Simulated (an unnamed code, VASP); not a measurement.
## Two plane-wave programs on Si5H3O

```xyz
72
Lattice="7.6806 7.6806 0.0000 -7.6806 7.6806 0.0000 0.0000 0.0000 24.0699" Properties=species:S:1:pos:R:3 pbc="T T T"
Si    3.1417    7.6774    8.6733
Si    0.6979   11.5138    8.6718
Si   -6.9827    7.6734    8.6717
Si    0.6987    3.8312    8.6721
Si    3.1404   11.5072    8.6716
Si   -4.5401    7.6781    8.6742
Si    3.1413    3.8283    8.6709
Si    0.6991    7.6737    8.6730
Si    3.7680    9.5957    7.4601
Si    0.0710   13.4372    7.4666
Si    0.0696    1.9157    7.4654
Si    0.0706    5.7563    7.4693
Si   -3.9085    5.7566    7.4762
Si   -3.9126    9.5959    7.4607
Si    3.7718    5.7567    7.4734
Si    0.0694    9.5965    7.4669
Si   -1.9203    1.9236    6.1962
Si   -5.7569    5.7544    6.0190
Si    1.9179    1.9141    6.0123
Si    1.9220    5.7544    6.0191
Si   -1.9205    5.7637    6.2007
Si   -1.9202    9.6038    6.1968
Si    5.7602    5.7637    6.1991
Si    1.9173    9.5947    6.0126
Si    5.7604    7.6828    4.8013
Si    1.9202   11.5169    4.6994
Si   -5.7602    7.6739    4.6992
Si    1.9201    3.8364    4.6993
Si   -1.9203    3.8439    4.8017
Si   -1.9202    7.6826    4.8018
Si   -1.9203   11.5239    4.8014
Si    1.9199    7.6740    4.6994
Si    3.8403    7.6806    3.4089
Si    0.0000   11.5209    3.4089
Si    0.0000    0.0000    3.4089
Si    0.0000    3.8403    3.4089
Si   -3.8403    3.8403    3.4089
Si   -3.8403    7.6806    3.4089
Si    3.8403    3.8403    3.4089
Si    0.0000    7.6806    3.4089
H     3.8403    8.8577    2.5000
H     3.8403    6.5035    2.5000
H     0.0000   12.6980    2.5000
H     0.0000   10.3438    2.5000
H     0.0000    1.1771    2.5000
H     0.0000   14.1841    2.5000
H     0.0000    5.0174    2.5000
H     0.0000    2.6632    2.5000
H    -3.8403    5.0174    2.5000
H     3.8403   10.3438    2.5000
H    -3.8403    8.8577    2.5000
H    -3.8403    6.5035    2.5000
H     3.8403    5.0174    2.5000
H    -3.8403   10.3438    2.5000
H     0.0000    8.8577    2.5000
H     0.0000    6.5035    2.5000
H     3.8328    8.4504   10.6884
H     0.0012   12.2667   10.6958
H     0.0194    0.7365   10.7048
H     0.0114    4.5721   10.7053
H    -3.8847    4.5354   10.7286
H    -3.8511    8.4537   10.6892
H     3.8087    4.5472   10.7199
H     0.0228    8.4188   10.7070
O     3.7503    7.5924   10.2407
O     0.0911   11.4139   10.2403
O    -7.5947    7.5686   10.2372
O     0.0941    3.7234   10.2406
O     3.7476   11.3792   10.2382
O    -3.9347    7.5951   10.2431
O     3.7513    3.7068   10.2371
O     0.0902    7.5703   10.2398
```

Alike in both runs: task single point; functional PBE; dispersion D3(BJ); k mesh 1 × 1 × 1; occupations gaussian, width 0.03 eV; no spin polarisation.

```csv
,VASP,unnamed code
version,VASP 6.6.1,unnamed code
potentials or method,"VASP PAW PBE potentials, release 64 (Si, H, O)","scalar-relativistic, plane waves, PAW"
plane-wave cutoff (eV),520,420
valence electrons in the cell,232,232
```

```tsv
	VASP	unnamed code	unnamed code less VASP
gap on the k mesh at the Fermi level (eV)	1.33	1.33	+0.001
rms of the force components (eV/Å)	0.093	0.087	-0.0059
```

The k mesh is coarse, so the values compare programs but aren't converged.

Cost of the runs:

- unnamed code: 12 s of wall time on 1 NVIDIA H100 GPU, with 4 threads of an AMD EPYC 7R13 (Zen 3).

Each time is that of a single run on a host shared with other jobs, which can slow it. A run may also have computed things that aren't shown. The unnamed code was a development build.
